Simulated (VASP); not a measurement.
# AlGa3N4 (Cmc2_1) in VASP: notebook, part 2 of 2

VASP 6.6.1. Earlier steps stand in the parts before.

### 3 Single point, PBEsol

This run uses another cell than the first one, of 11.09 Å³/atom, 0.995 times its volume.

INCAR reads:

```
  PREC = Accurate
  ENCUT = 520
  EDIFF = 1E-6
  ISMEAR = 0
  SIGMA = 0.1
  LREAL = Auto
  LASPH = T
  NELM = 60
  ALGO = Normal
  ISIF = 2
  LWAVE = F
  LCHARG = F
  GGA = PS
  NBANDS = 76
```

KPOINTS reads:

```
regular mesh
0
Gamma
  4 3 3
```

POSCAR reads:

```
AlGa3N4
1.0
    0.0000000000      0.0000000000     -5.1324106400
    3.1593236200      5.4721090300      0.0000000000
    3.1593236200     -5.4721090300      0.0000000000
Al Ga N
2 6 8
Direct
    0.0000000000      0.1666666700      0.3333333300
    0.5000000000      0.3333333300      0.6666666700
    0.0000000000      0.1666666700      0.8333333300
    0.0000000000      0.6666666700      0.3333333300
    0.0000000000      0.6666666700      0.8333333300
    0.5000000000      0.3333333300      0.1666666700
    0.5000000000      0.8333333300      0.6666666700
    0.5000000000      0.8333333300      0.1666666700
    0.6250000000      0.1666666700      0.3333333300
    0.6250000000      0.1666666700      0.8333333300
    0.6250000000      0.6666666700      0.3333333300
    0.6250000000      0.6666666700      0.8333333300
    0.1250000000      0.3333333300      0.6666666700
    0.1250000000      0.3333333300      0.1666666700
    0.1250000000      0.8333333300      0.6666666700
    0.1250000000      0.8333333300      0.1666666700
```

Potentials or basis: VASP PAW PBE potentials, release 64 (Al, Ga_d, N).

Run with:

```sh
$ cat potpaw_PBE.64/Al/POTCAR potpaw_PBE.64/Ga_d/POTCAR potpaw_PBE.64/N/POTCAR > POTCAR
$ mpirun -np 1 vasp_std > vasp.out
```

OUTCAR:

```text
PREC = Accurate
   ENCUT = 520
   EDIFF = 1E-6
   ISMEAR = 0
   LREAL = Auto
   LASPH = T
   NELM = 60
   ISIF = 2
   GGA = PS

 ion  position               nearest neighbor table
   1  0.000  0.167  0.333-   9 1.92  14 1.93  13 1.93  16 1.93   2 3.15   2 3.15
   2  0.500  0.333  0.667-  13 1.92  10 1.93  12 1.93   9 1.93   1 3.15   1 3.15
   3  0.000  0.167  0.833-  10 1.92  13 1.93  14 1.93  15 1.93
   4  0.000  0.667  0.333-  11 1.92  16 1.93  15 1.93  14 1.93
[... 1153 lines left out ...]
  Total        0.4686262      0.5058262      2.1696138      0.0322161      0.0000000      0.0000000
  in kB        4.2309407      4.5667968     19.5881210      0.2908600      0.0000000      0.0000000
  external PRESSURE =       9.4619528 kB  Pullay stress =       0.0000000 kB

 VOLUME and BASIS-vectors are now :
 -----------------------------------------------------------------------------
  energy-cutoff  :      520.00
  volume of cell :      177.46
      direct lattice vectors                 reciprocal lattice vectors
     0.000000000  0.000000000 -5.132410640     0.000000000  0.000000000 -0.194840216
     3.159323620  5.472109030  0.000000000     0.158261723  0.091372448  0.000000000
     3.159323620 -5.472109030  0.000000000     0.158261723 -0.091372448  0.000000000

 POSITION                                       TOTAL-FORCE (eV/Angst)
 -----------------------------------------------------------------------------------
      1.57966     -0.91202      0.00000        -0.004810      0.002777     -0.201796
      3.15932     -1.82404     -2.56621         0.004810     -0.002777     -0.201796
      3.15932     -3.64807      0.00000         0.026864     -0.005505     -0.131409
      3.15932      1.82404      0.00000        -0.029444      0.016999     -0.153832
      4.73899     -0.91202      0.00000         0.018199     -0.020512     -0.131409
      1.57966      0.91202     -2.56621        -0.026864      0.005505     -0.131409
[... 8 lines left out ...]
      4.73899      0.91202     -0.64155        -0.000731      0.000422      0.141156
      3.15932      3.64807     -0.64155         0.690742      0.398844      0.459956
 -----------------------------------------------------------------------------------
    total drift:                               -0.000008      0.000069      0.029652

  FREE ENERGIE OF THE ION-ELECTRON SYSTEM (eV)
  ---------------------------------------------------
  free  energy   TOTEN  =      -109.9170482514 eV

  energy  without entropy=     -109.9170482514  energy(sigma->0) =     -109.91704825
```

stdout:

```text
POSCAR found type information on POSCAR AlGaN
 POSCAR found :  3 types and      16 ions
 scaLAPACK will be used
 -----------------------------------------------------------------------------
|                                                                             |
|                                                                             |
|     You enforced a specific xc type in the INCAR file but a different       |
|     I HOPE YOU KNOW WHAT YOU ARE DOING!                                     |
|                                                                             |
 -----------------------------------------------------------------------------

 LDA part: xc-table for (Slater+PW92), standard interpolation
 POSCAR, INCAR and KPOINTS ok, starting setup
 FFT: planning ... GRIDC
 FFT: planning ... GRID_SOFT
 FFT: planning ... GRID
 WAVECAR not read
 entering main loop
```

Wall time 9.2 min (1 thread of AMD EPYC 7R43 (Zen 3), shared host); peak memory 0.3 GiB.

Results:

```yaml
Free_energy: -109.9170 eV
Pressure: 0.9 GPa
Largest_force: 0.928 eV/Å
Band_gap_on_the_k_mesh: 2.43 eV, direct
```

Forces on the atoms (eV/Å):
```
Al  -0.005  0.003 -0.202
Al   0.005 -0.003 -0.202
Ga   0.027 -0.006 -0.131
Ga  -0.029  0.017 -0.154
Ga   0.018 -0.021 -0.131
Ga  -0.027  0.006 -0.131
Ga   0.029 -0.017 -0.154
Ga  -0.018  0.021 -0.131
N    0.706 -0.408 -0.443
N    0.000  0.798  0.460
N    0.001  0.000  0.141
N   -0.691 -0.399  0.460
N   -0.706  0.408 -0.443
N    0.000 -0.798  0.460
N   -0.001  0.000  0.141
N    0.691  0.399  0.460
```

Stress tensor (GPa, compression positive):
```
0.42 0.03 0.00
0.03 0.46 0.00
0.00 0.00 1.96
```

Caveat: the PAW data sets were made with another functional, which shifts forces and pressure a little.
